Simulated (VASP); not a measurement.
GdO: single point with PBE

The system is GdO.

```xyz
2
Lattice="0.0000 2.7000 2.7000 2.7000 0.0000 2.7000 2.7000 2.7000 0.0000" Properties=species:S:1:pos:R:3 pbc="T T T"
Gd    0.0000    0.0000    0.0000
O     1.3500    1.3500    1.3500
```

```
Program                : VASP 6.6.1
Task                   : single point
Functional             : PBE
Potentials or basis    : VASP PAW PBE potentials, release 64 (Gd, O)
Cutoff                 : 600 eV
k mesh                 : 4 × 4 × 4
Occupations            : gaussian, width 0.05 eV
Spin                   : no spin polarisation
Dipole correction      : no
Further INCAR settings : ALGO = Normal; EDIFF = 1e-06; NBANDS = 19
```

The pressure is -4.9 GPa. The band gap on the k mesh is zero (bands 12 and 13 overlap by 0.04 eV).

Levels at points of the mesh, in eV from the Fermi level:
```
           k point  band 10  band 11  band 12  band 13  band 14  band 15
(0.00, 0.00, 0.00)    -0.06    -0.06    -0.06     0.12     0.12     0.12
(0.50, 0.00, 0.00)    -0.19     0.01     0.01     0.02     0.02     0.13
(0.50, 0.50, 0.00)    -0.13    -0.04    -0.04    -0.04     0.15     0.15
```

It took 30 s on 1 thread of Intel Xeon 8259CL (shared host), peak memory 0.18 GiB.

Caveat: the k points lie up to 0.50 Å⁻¹ apart; spin-orbit coupling is left out, which moves the levels of the heavy elements; the run has no spin polarisation; semilocal functionals describe open f shells poorly, which spoils levels, moments and volumes. With open d or f shells a metallic result of PBE can be an artefact of self-interaction; +U or a hybrid may open a gap.
